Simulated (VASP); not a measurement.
# ZrSi2 (Cmcm) in VASP: a series of runs

The runs below take ZrSi2 through single point, with LDA.

All numbers are computed with VASP 6.6.1; they aren't measurements. Logs are shortened: lines on timing, memory, paths and dates and some standing lists are left out, and cuts for length are marked.

### Step 1. The cell of the first run

It takes space group Cmcm (No. 63, orthorhombic). The conventional cell has a = 3.706 Å, b = 14.735 Å, c = 3.672 Å, α = 90.00°, β = 90.00°, γ = 90.00°. Zr (site symmetry m2m) has 10 Si at 2.72 to 2.97 Å and 6 Zr at 3.61 to 3.71 Å within 3.8 Å. Within 3.2 Å of Si (site symmetry m2m) lie 2 Si at 2.40 Å and 6 Zr at 2.72 to 2.97 Å. Si (site symmetry m2m) has 8 Si at 2.61 to 3.45 Å and 4 Zr at 2.81 to 2.83 Å within 3.5 Å.

### Step 2. Single point, LDA

INCAR

```
SYSTEM = ZrSi2
  PREC = Accurate
  ENCUT = 520
  EDIFF = 1E-7
  ISMEAR = 0
  SIGMA = 0.1
  LREAL = .False.
  LASPH = .True.
  NELM = 80
  ALGO = Normal
  ISIF = 2
  LWAVE = .False.
  LCHARG = .False.
  NBANDS = 29
```

KPOINTS

```
regular mesh
0
Gamma
  6 6 6
  0 0 0
```

POSCAR

```
ZrSi2
1.0
    1.8530000000     -7.3675000000      0.0000000000
    1.8530000000      7.3675000000      0.0000000000
    0.0000000000      0.0000000000      3.6720000000
Zr Si
2 4
Direct
    0.8946000000      0.1054000000      0.2500000000
    0.1054000000      0.8946000000      0.7500000000
    0.5522000000      0.4478000000      0.2500000000
    0.4478000000      0.5522000000      0.7500000000
    0.2496000000      0.7504000000      0.2500000000
    0.7504000000      0.2496000000      0.7500000000
```

Potentials or basis: VASP PAW LDA potentials, release 64 (Zr_sv, Si).

Started as:

```console
> cat potpaw_LDA.64/Zr_sv/POTCAR potpaw_LDA.64/Si/POTCAR > POTCAR
> mpirun -np 1 vasp_std > vasp.out
```

OUTCAR:

```text
SYSTEM = ZrSi2
   PREC = Accurate
   ENCUT = 520
   EDIFF = 1E-7
   ISMEAR = 0
   LREAL = .False.
   LASPH = .True.
   NELM = 80
   ISIF = 2

 ion  position               nearest neighbor table
   1  0.895  0.105  0.250-   4 2.72   4 2.72   4 2.72   4 2.72   6 2.81   6 2.81   5 2.83   5 2.83
                             3 2.97   3 2.97   2 3.61   2 3.61
   2  0.105  0.895  0.750-   3 2.72   3 2.72   3 2.72   3 2.72   5 2.81   5 2.81   6 2.83   6 2.83
                             4 2.97   4 2.97   1 3.61   1 3.61
   3  0.552  0.448  0.250-   4 2.40   4 2.40   2 2.72   2 2.72   2 2.72   2 2.72   1 2.97   1 2.97

   4  0.448  0.552  0.750-   3 2.40   3 2.40   1 2.72   1 2.72   1 2.72   1 2.72   2 2.97   2 2.97

   5  0.250  0.750  0.250-   6 2.61   6 2.61   6 2.61   6 2.61   2 2.81   2 2.81   1 2.83   1 2.83

   6  0.750  0.250  0.750-   5 2.61   5 2.61   5 2.61   5 2.61   1 2.81   1 2.81   2 2.83   2 2.83

  LATTYP: Found a base centered orthorhombic cell.
 ALAT       =     3.7060000000
 B/A-ratio  =     3.9759848894
 C/A-ratio  =     0.9908256881

  Lattice vectors:

 A1 = (   1.8530000000,  -7.3675000000,   0.0000000000)
 A2 = (   1.8530000000,   7.3675000000,   0.0000000000)
 A3 = (   0.0000000000,   0.0000000000,   3.6720000000)

Analysis of symmetry for initial positions (statically):
=====================================================================
 Subroutine PRICEL returns:
 Original cell was already a primitive cell.

 Routine SETGRP: Setting up the symmetry group for a
 base centered orthorhombic supercell.

 Subroutine GETGRP returns: Found  8 space group operations
 (whereof  4 operations were pure point group operations)
 out of a pool of  8 trial point group operations.

The static configuration has the point symmetry C_2h.
 The point group associated with its full space group is D_2h.

Analysis of symmetry for dynamics (positions and initial velocities):
=====================================================================
 Subroutine PRICEL returns:
 Original cell was already a primitive cell.

 Routine SETGRP: Setting up the symmetry group for a
 base centered orthorhombic supercell.

 Subroutine GETGRP returns: Found  8 space group operations
 (whereof  4 operations were pure point group operations)
 out of a pool of  8 trial point group operations.

The dynamic configuration has the point symmetry C_2h.
 The point group associated with its full space group is D_2h.

 Subroutine INISYM returns: Found  8 space group operations
 (whereof  4 operations are pure point group operations),
 and found     1 'primitive' translations

----------------------------------------------------------------------------------------

                                     Primitive cell

  volume of cell :     100.2601

  direct lattice vectors                    reciprocal lattice vectors
     1.853000000 -7.367500000  0.000000000     0.269832704 -0.067865626  0.000000000
     1.853000000  7.367500000  0.000000000     0.269832704  0.067865626  0.000000000
     0.000000000  0.000000000  3.672000000     0.000000000  0.000000000  0.272331155

  length of vectors
     7.596951050  7.596951050  3.672000000     0.278236287  0.278236287  0.272331155

  position of ions in fractional coordinates (direct lattice)
     0.894600000  0.105400000  0.250000000
     0.105400000  0.894600000  0.750000000
     0.552200000  0.447800000  0.250000000
     0.447800000  0.552200000  0.750000000
     0.249600000  0.750400000  0.250000000
     0.750400000  0.249600000  0.750000000

  ion indices of the primitive-cell ions
   primitive index   ion index
                 1           1
                 2           2
                 3           3
                 4           4
                 5           5
                 6           6

----------------------------------------------------------------------------------------

 KPOINTS: regular mesh

Automatic generation of k-mesh.
 Grid dimensions read from file:
 generate k-points for:    6    6    6

 Generating k-lattice:

  Cartesian coordinates                     Fractional coordinates (reciprocal lattice)
     0.044972117 -0.011310938  0.000000000     0.166666667  0.000000000  0.000000000
     0.044972117  0.011310938  0.000000000     0.000000000  0.166666667  0.000000000
     0.000000000  0.000000000  0.045388526     0.000000000  0.000000000  0.166666667

  Length of vectors
     0.046372714  0.046372714  0.045388526

  Shift w.r.t. Gamma in fractional coordinates (k-lattice)
     0.000000000  0.000000000  0.000000000

 Subroutine IBZKPT returns following result:
 ===========================================

 Found     52 irreducible k-points:

 Following reciprocal coordinates:
            Coordinates               Weight
  0.000000  0.000000  0.000000      1.000000
  0.166667  0.000000  0.000000      4.000000
  0.333333 -0.000000  0.000000      4.000000
  0.500000  0.000000  0.000000      2.000000
  0.166667  0.166667  0.000000      2.000000
  0.333333  0.166667  0.000000      4.000000
[... 16 lines left out ...]
  0.333333  0.333333  0.166667      4.000000
  0.500000  0.333333  0.166667      8.000000
 [... further k-points ...]
   k-points           NKPTS =     52   k-points in BZ     NKDIM =     52   number of bands    NBANDS=     29
   number of dos      NEDOS =    301   number of ions     NIONS =      6
   total plane-waves  NPLWV = 100800
   dimension x,y,z NGX =    60 NGY =   60 NGZ =   28
   dimension x,y,z NGXF=   120 NGYF=  120 NGZF=   56
   ions per type =               2   4
   NGX,Y,Z   is equivalent  to a cutoff of  13.13, 13.13, 12.68 a.u.
   NGXF,Y,Z  is equivalent  to a cutoff of  26.26, 26.26, 25.35 a.u.
 SYSTEM =  ZrSi2
   PREC   = accura    normal or accurate (medium, high low for compatibility)
   ISTART =      0    job   : 0-new  1-cont  2-samecut
   ICHARG =      2    charge: 1-file 2-atom 10-const
   ISPIN  =      1    spin polarized calculation?
   LNONCOLLINEAR =      F non collinear calculations
   LSORBIT =      F    spin-orbit coupling
   LASPH  =      T    aspherical Exc in radial PAW
   ENCUT  =  520.0 eV  38.22 Ry    6.18 a.u.  14.13 14.13  6.83*2*pi/ulx,y,z
   NELM   =     80;   NELMIN=  2; NELMDL= -5     # of ELM steps
   EDIFF  = 0.1E-06   stopping-criterion for ELM
   LREAL  =      F    real-space projection
   EDIFFG = 0.1E-05   stopping-criterion for IOM
   NSW    =      0    number of steps for IOM
   IBRION =     -1    ionic relax: 0-MD 1-quasi-New 2-CG
   NFREE  =      0    steps in history (QN), initial steepest desc. (CG)
   ISIF   =      2    stress and relaxation
   ISYM   =      2    0-nonsym 1-usesym 2-fastsym
   POTIM  = 0.5000    time-step for ionic-motion
   TEBEG  =    0.0;   TEEND  =   0.0 temperature during run
   PSTRESS=    0.0 pullay stress
   NELECT =      40.0000    total number of electrons
   NUPDOWN=      -1.0000    fix difference up-down
   EMIN   =  10.00;   EMAX   =-10.00  energy-range for DOS
   EFERMI =   0.00;   METHOD = LEGACY
   ISMEAR =     0;   SIGMA  =   0.10  broadening in eV -4-tet -1-fermi 0-gaus
   EFERMI_NEDOS =   21; number of points for ismear=-14 and -15
   IALGO  =     38    algorithm
   IMIX   =      4    mixing-type and parameters
     AMIX     =   0.40;   BMIX     =  1.00
     AMIX_MAG =   1.60;   BMIX_MAG =  1.00
  volume/ion in A,a.u.               =      16.71       112.76
  Fermi-wavevector in a.u.,A,eV,Ry     =   1.205180  2.277461 19.761917  1.452460
  Thomas-Fermi vector in A             =   2.340884
   LORBIT       =      0    0 simple, 1 ext, 2 COOP (PROOUT), +10 PAW based schemes
   GGA     = CA    functional components
   LHFCALC =     F    Hartree Fock is set to
   AEXX    =    0.0000 exact exchange contribution
   IVDW    =     0    specifies the selected vdW correction
   LEPSILON=     F    determine dielectric tensor
   LRPA    =     F    only Hartree local field effects (RPA)
 non-spin polarized calculation
 Gauss-broadening in eV      SIGMA  =   0.10
  energy-cutoff  :      520.00
  volume of cell :      100.26
 maximum number of plane-waves:      2718
 NGX is ok and might be reduce to    60

 number of electron      40.0000000 magnetization

 Free energy of the ion-electron system (eV)
  ---------------------------------------------------
  ext. energy  EPLUGINS =         0.00000000
  ---------------------------------------------------
  free energy    TOTEN  =       -46.91664114 eV

  energy without entropy =      -46.90842762  energy(sigma->0) =      -46.91253438

 E-fermi :   9.9501     XC(G=0): -11.4112

 val. band max:        9.9500870573   @ k =   0.3333   0.3333   0.1667
 cond. band min:       9.9554602163   @ k =  -0.3333   0.3333   0.0000
 fundamental gap:      0.0053731590
 Fermi energy:         9.9501074392

 k-point     1 :       0.0000    0.0000    0.0000
  band No.  band energies     occupation
      1     -38.5700      2.00000
      2     -38.5571      2.00000
      3     -16.9634      2.00000
      4     -16.8138      2.00000
      5     -16.7940      2.00000
      6     -16.7910      2.00000
[... 21 lines left out ...]
     28      12.9077      0.00000
     29      13.8972      0.00000

 k-point     2 :       0.1667    0.0000    0.0000
  band No.  band energies     occupation
      1     -38.5676      2.00000
      2     -38.5549      2.00000
      3     -16.9539      2.00000
      4     -16.8618      2.00000
      5     -16.8341      2.00000
      6     -16.7911      2.00000
[... 21 lines left out ...]
     28      13.0220      0.00000
     29      13.8300      0.00000

 k-point     3 :       0.3333   -0.0000    0.0000
  band No.  band energies     occupation
      1     -38.5628      2.00000
      2     -38.5504      2.00000
      3     -16.9581      2.00000
      4     -16.9331      2.00000
      5     -16.9183      2.00000
      6     -16.7856      2.00000
[... 638 lines left out ...]
      5     -16.9141      2.00000
      6     -16.8167      2.00000
[... 21 lines left out ...]
     28      13.8460      0.00000
     29      13.8702      0.00000

 k-point    24 :       0.5000    0.3333    0.1667
  band No.  band energies     occupation
      1     -38.5640      2.00000
      2     -38.5535      2.00000
      3     -16.9317      2.00000
      4     -16.8547      2.00000
      5     -16.8320      2.00000
      6     -16.8269      2.00000
[... 21 lines left out ...]
     28      13.6957      0.00000
     29      13.8748      0.00000

 [... further k-points ...]

------------------------ aborting loop because EDIFF is reached ----------------------------------------

  FORCE on cell =-STRESS in cart. coord.  units (eV):
  Direction    XX          YY          ZZ          XY          YZ          ZX
  --------------------------------------------------------------------------------------
  -------------------------------------------------------------------------------------
  Total       -3.2354170     -2.8500221     -3.2055076      0.0000000     -0.0000000      0.0000000
  in kB      -51.7026266    -45.5439380    -51.2246698      0.0000000     -0.0000000      0.0000000
  external PRESSURE =     -49.4904115 kB  Pullay stress =       0.0000000 kB

 VOLUME and BASIS-vectors are now :
 -----------------------------------------------------------------------------
  energy-cutoff  :      520.00
  volume of cell :      100.26
      direct lattice vectors                 reciprocal lattice vectors
     1.853000000 -7.367500000  0.000000000     0.269832704 -0.067865626  0.000000000
     1.853000000  7.367500000  0.000000000     0.269832704  0.067865626  0.000000000
     0.000000000  0.000000000  3.672000000     0.000000000  0.000000000  0.272331155

 POSITION                                       TOTAL-FORCE (eV/Angst)
 -----------------------------------------------------------------------------------
      1.85300     -5.81443      0.91800         0.000000     -0.097231     -0.000000
      1.85300      5.81443      2.75400         0.000000      0.097231      0.000000
      1.85300     -0.76917      0.91800         0.000000     -0.149100     -0.000000
      1.85300      0.76917      2.75400         0.000000      0.149100      0.000000
      1.85300      3.68964      0.91800         0.000000     -0.045103      0.000000
      1.85300     -3.68964      2.75400         0.000000      0.045103      0.000000
 -----------------------------------------------------------------------------------
    total drift:                               -0.000000      0.000000      0.000000

  FREE ENERGIE OF THE ION-ELECTRON SYSTEM (eV)
  ---------------------------------------------------
  free  energy   TOTEN  =       -46.9166411373 eV

  energy  without entropy=      -46.9084276170  energy(sigma->0) =      -46.91253438
```

Run time: 3.1 min. Hardware: 1 thread of Intel Xeon Platinum 8488C (Sapphire Rapids), shared host; peak memory 0.31 GiB.

Results:

```
Free energy            : -46.9166 eV
Pressure               : -4.9 GPa
Largest force          : 0.149 eV/Å
Band gap on the k mesh : zero (bands 20 and 21 overlap by 0.82 eV)
```

Forces on the atoms (eV/Å):
```
Zr   0.000 -0.097  0.000
Zr   0.000  0.097  0.000
Si   0.000 -0.149  0.000
Si   0.000  0.149  0.000
Si   0.000 -0.045  0.000
Si   0.000  0.045  0.000
```

Caveat: the cell stands under tension.

### Step 3. Single point, LDA

This run uses another cell than the first one, of 16.02 Å³/atom.

INCAR

```
SYSTEM = ZrSi2
  PREC = Accurate
  ENCUT = 520
  EDIFF = 1E-6
  ISMEAR = 0
  SIGMA = 0.1
  LREAL = .FALSE.
  LASPH = .TRUE.
  NELM = 100
  ALGO = Normal
  ISIF = 2
  LWAVE = .FALSE.
  LCHARG = .FALSE.
  GGA = CA
  NBANDS = 29
```

KPOINTS

```
regular mesh
0
G
  10 10 10
  0 0 0
```

POSCAR

```
ZrSi2
1.0
    1.8249632620     -7.2454395716      0.0000000000
    1.8249632620      7.2454395716      0.0000000000
    0.0000000000      0.0000000000      3.6347469524
Zr Si
2 4
Direct
    0.8952282976      0.1047717024      0.2500000000
    0.1047717024      0.8952282976      0.7500000000
    0.5537622276      0.4462377724      0.2500000000
    0.4462377724      0.5537622276      0.7500000000
    0.2502144829      0.7497855171      0.2500000000
    0.7497855171      0.2502144829      0.7500000000
```

Potentials or basis: VASP PAW LDA potentials, release 64 (Zr_sv, Si).

Started as:

```console
> cat potpaw_LDA.64/Zr_sv/POTCAR potpaw_LDA.64/Si/POTCAR > POTCAR
> mpirun -np 1 vasp_std > vasp.out
```

Run time: 10 min. Hardware: 1 thread of Intel Xeon Platinum 8488C (Sapphire Rapids), shared host; peak memory 0.53 GiB.

It converged, with:

```yaml
Free_energy: -46.9936 eV
Pressure: 0.2 GPa
Largest_force: 0.008 eV/Å
Band_gap_on_the_k_mesh: zero (bands 20 and 21 overlap by 1.01 eV)
```

Forces in eV/Å, atoms in the order of the input:
```
Zr   0.000 -0.002  0.000
Zr   0.000  0.002  0.000
Si   0.000  0.008  0.000
Si   0.000 -0.008  0.000
Si   0.000  0.000  0.000
Si   0.000  0.000  0.000
```

Levels at points of the mesh, in eV from the Fermi level:
```
           k point  band 18  band 19  band 20  band 21  band 22  band 23
(0.00, 0.00, 0.00)    -2.39    -2.32     0.05     1.10     1.40     1.47
(0.50, 0.00, 0.00)    -1.59    -0.92    -0.51    -0.47     1.01     1.02
(0.50, 0.50, 0.00)    -1.84    -1.49     0.45     1.01     1.17     1.49
(0.00, 0.00, 0.50)    -1.99    -0.05    -0.05     0.22     0.22     1.63
(0.50, 0.00, 0.50)    -3.21    -2.17    -2.17     2.27     2.27     3.22
(0.50, 0.50, 0.50)    -2.27    -0.94    -0.94     0.12     0.12     2.36
```
